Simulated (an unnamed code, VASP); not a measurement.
## Two plane-wave programs on TiN

The input INCAR:

```
PREC = Accurate
ENCUT = 520
EDIFF = 1E-6
ISMEAR = 1
SIGMA = 0.1
LREAL = F
LASPH = T
NELM = 120
ALGO = Normal
ISIF = 2
LWAVE = F
LCHARG = F
LDIPOL = T
IDIPOL = 3
DIPOL = 0.5 0.5 0.680
GGA = PE
IVDW = 12
NBANDS = 82
GGA_COMPAT = F
NELMDL = -8
```

File KPOINTS:

```
regular mesh
0
Gamma
  6 6 1
```

Contents of POSCAR:

```
TiN
1.0
    5.4073332884      3.1219253297      0.0000000000
   -5.4073332884      3.1219253297      0.0000000000
    0.0000000000      0.0000000000     25.2527529704
Ti N
8 8
Direct
    0.3333333333      0.0000000000      0.6123409151
    0.3330671238      0.4946612102      0.6148193118
    0.8282607531      0.0002662095      0.6148193118
    0.8386721231      0.5050725803      0.6148193118
    0.6662132699      0.1681740512      0.7140892928
    0.6666666667      0.6666666667      0.7147190713
    0.1651592821      0.1647058853      0.7140892928
    0.1686274480      0.6671200635      0.7140892928
    0.5059172339      0.3335676278      0.6503320217
    0.4943170605      0.8274160994      0.6503320217
    0.0000000000      0.3333333333      0.6503748673
   -0.0002342944      0.8390162728      0.6503320217
    0.8345551593      0.5006591508      0.7412616995
    0.8326741825      0.0005626751      0.7412616995
    0.3327706582      0.4987781740      0.7412616995
    0.3333333333      0.0000000000      0.7411504425
```

Input for the unnamed code:

```yaml
crystal:
  lattice:
    - [5.4073332884, 3.1219253297, 0.0]
    - [-5.4073332884, 3.1219253297, 0.0]
    - [0.0, 0.0, 25.2527529704]
  atoms:
    - { symbol: Ti, position: [0.3333333333, 0.0, 0.6123409151] }
    - { symbol: Ti, position: [0.3330671238, 0.4946612102, 0.6148193118] }
    - { symbol: Ti, position: [0.8282607531, 0.0002662095, 0.6148193118] }
    - { symbol: Ti, position: [0.8386721231, 0.5050725803, 0.6148193118] }
    - { symbol: "N", position: [0.5059172339, 0.3335676278, 0.6503320217] }
    - { symbol: "N", position: [0.4943170605, 0.8274160994, 0.6503320217] }
    - { symbol: "N", position: [0.0, 0.3333333333, 0.6503748673] }
    - { symbol: "N", position: [-0.0002342944, 0.8390162728, 0.6503320217] }
    - { symbol: Ti, position: [0.6662132699, 0.1681740512, 0.7140892928] }
    - { symbol: Ti, position: [0.6666666667, 0.6666666667, 0.7147190713] }
    - { symbol: Ti, position: [0.1651592821, 0.1647058853, 0.7140892928] }
    - { symbol: Ti, position: [0.168627448, 0.6671200635, 0.7140892928] }
    - { symbol: "N", position: [0.8345551593, 0.5006591508, 0.7412616995] }
    - { symbol: "N", position: [0.8326741825, 0.0005626751, 0.7412616995] }
    - { symbol: "N", position: [0.3327706582, 0.498778174, 0.7412616995] }
    - { symbol: "N", position: [0.3333333333, 0.0, 0.7411504425] }
basis:
  ecutwfc: 420
kpoints:
  mp_grid: { grid: [6, 6, 1] }
hamiltonian:
  xc: pbe
  dispersion: d3bj
  pseudopotentials: { kind: paw, paw: { folder: soft_1 } }
scf:
  occupations: { method: methfessel_paxton, width: 0.1 }
  n_extra_bands: 16
  max_iter: 160
output:
  forces: true
  eigenvalues: true
efield:
  axis: 3
  dipole_correction: true
```

Alike in both runs: task single point; functional PBE; dispersion D3(BJ); k mesh 6 × 6 × 1; occupations methfessel-paxton of order 1, width 0.1 eV; no spin polarisation.

```csv
,VASP,unnamed code
version,VASP 6.6.1,unnamed code
potentials or method,"VASP PAW PBE potentials, release 64 (Ti_sv, N)","scalar-relativistic, plane waves, PAW"
plane-wave cutoff (eV),520,420
valence electrons in the cell,136,136
```

The unnamed code gave:

| Item | Value |
| --- | --- |
| gap on the k mesh at the Fermi level (eV) | 0.10 |
| least direct gap on the mesh (eV) | 0.13 |
| rms of the force components (eV/Å) | 0.345 |

Estimate VASP's values.

gap on the k mesh at the Fermi level (eV): 0.10; least direct gap on the mesh (eV): 0.13; rms of the force components (eV/Å): 0.335.

Time and hardware:

- unnamed code: 6.9 s of wall time on 1 NVIDIA H100 GPU, with 4 threads of an AMD EPYC 7R13 (Zen 3).

Each time is that of a single run on a shared host, so it is rough. A run may also have computed things that aren't shown. The unnamed code was a development build.
